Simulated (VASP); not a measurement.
A run of VASP 6.6.1:

INCAR

```
PREC = Accurate
ENCUT = 600
EDIFF = 1E-6
ISMEAR = 0
SIGMA = 0.2
LREAL = False
LASPH = True
NELM = 100
ALGO = Normal
ISIF = 3
LWAVE = False
LCHARG = False
GGA = PE
IBRION = 2
NSW = 80
EDIFFG = -0.025
LUSENCCL = False
```

File KPOINTS:

```
regular mesh
0
Gamma
  6 6 2
```

Contents of POSCAR:

```
LiZrN
1.0
    4.0487723878     -0.0575090270     -0.0059381179
   -0.0575090270      4.1166513742     -0.0321024234
   -0.0202577714     -0.1095167813     13.4838735460
Li Zr N
4 4 4
Direct
    0.0172348722      0.4687294310      0.2929704690
    0.9553494118      0.4694321214      0.7861110933
    0.5037903170     -0.0137339947      0.2054466665
    0.4878011069      0.9946828019      0.7197057600
    0.9718002666      0.5043488146      0.0392264281
   -0.0264017515      0.4659188884      0.5520084788
    0.5084668745      0.0034585320      0.4523172661
    0.5027341138      0.0120106919      0.9601013005
    0.0237702735      0.0069849137      0.4936692506
    0.0270468697      0.0300299355     -0.0070271681
    0.4785857777      0.5052382525      0.5019299159
    0.5498218678      0.5528996118      1.0035405393
```

Potentials or basis: VASP PAW PBE potentials, release 64 (Li_sv, Zr_sv, N).

Run with:

```sh
$ cat potpaw_PBE.64/Li_sv/POTCAR potpaw_PBE.64/Zr_sv/POTCAR potpaw_PBE.64/N/POTCAR > POTCAR
$ mpirun -np 1 vasp_std > vasp.out
```

Hardware: 1 × NVIDIA H100 80GB with 1 thread of AMD EPYC 7R13 Processor (Zen 3) (shared host).

Task: Estimate the wall time of this run.

Result: Wall time 59 min on 1 × NVIDIA H100 80GB with 1 thread of AMD EPYC 7R13 Processor (Zen 3), with other jobs on the host, peak memory 1.6 GiB. Counts: scf iterations 295, k points 40, ion steps 37.
